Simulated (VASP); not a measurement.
Set up this calculation in VASP 6.6.1, as the native input.

```
Task                   : single point
Functional             : PBE
Potentials or basis    : VASP PAW PBE potentials, release 64 (Bi_d, Se)
Cutoff                 : 520 eV
k mesh                 : 6 × 6 × 6
Occupations            : gaussian, width 0.05 eV
Spin                   : no spin polarisation
Dipole correction      : no
Further INCAR settings : ALGO = Normal; EDIFF = 1e-06; NBANDS = 32
```

The structure of Bi2Se3 lies in POSCAR:

```
Bi2Se3
1.0
    2.1983393135      1.2692117945     10.6948803845
   -2.1983393135      1.2692117945     10.6948803845
    0.0000000000     -2.5384235889     10.6948803845
Bi Se
2 3
Direct
    0.3955941725      0.3955941725      0.3955941725
    0.6044058275      0.6044058275      0.6044058275
    0.0000000000      0.0000000000      0.0000000000
    0.2210304535      0.2210304535      0.2210304535
    0.7789695465      0.7789695465      0.7789695465
```

This cell differs from its parent crystal: strain +0.050 along x and y, +0.025 along z.

These files were run (other wordings do the same):

INCAR

```
PREC = Accurate
ENCUT = 520
EDIFF = 1E-6
ISMEAR = 0
SIGMA = 0.05
LREAL = False
LASPH = True
NELM = 100
ALGO = Normal
ISIF = 2
LWAVE = False
LCHARG = True
GGA = PE
LELF = True
LVHAR = True
NBANDS = 32
```

KPOINTS

```
Automatic mesh
0
Gamma
  6 6 6
```

Potentials or basis: VASP PAW PBE potentials, release 64 (Bi_d, Se).

Run with:

```sh
$ cat potpaw_PBE.64/Bi_d/POTCAR potpaw_PBE.64/Se/POTCAR > POTCAR
$ mpirun -np 1 vasp_std > vasp.out
```

Results of the run:

```yaml
Pressure: -4.9 GPa
Largest_force: 0.748 eV/Å
Band_gap_on_the_k_mesh: 0.59 eV (least direct gap 0.60 eV)
```

Caveat: the cell differs from its parent crystal (strain +0.050 along x and y, +0.025 along z); the cell stands under tension; spin-orbit coupling is left out, which moves the levels of the heavy elements.

It took 11 min on 1 thread of Intel(R) Xeon(R) 6975P-C (Granite Rapids) (shared host), peak memory 1.1 GiB.
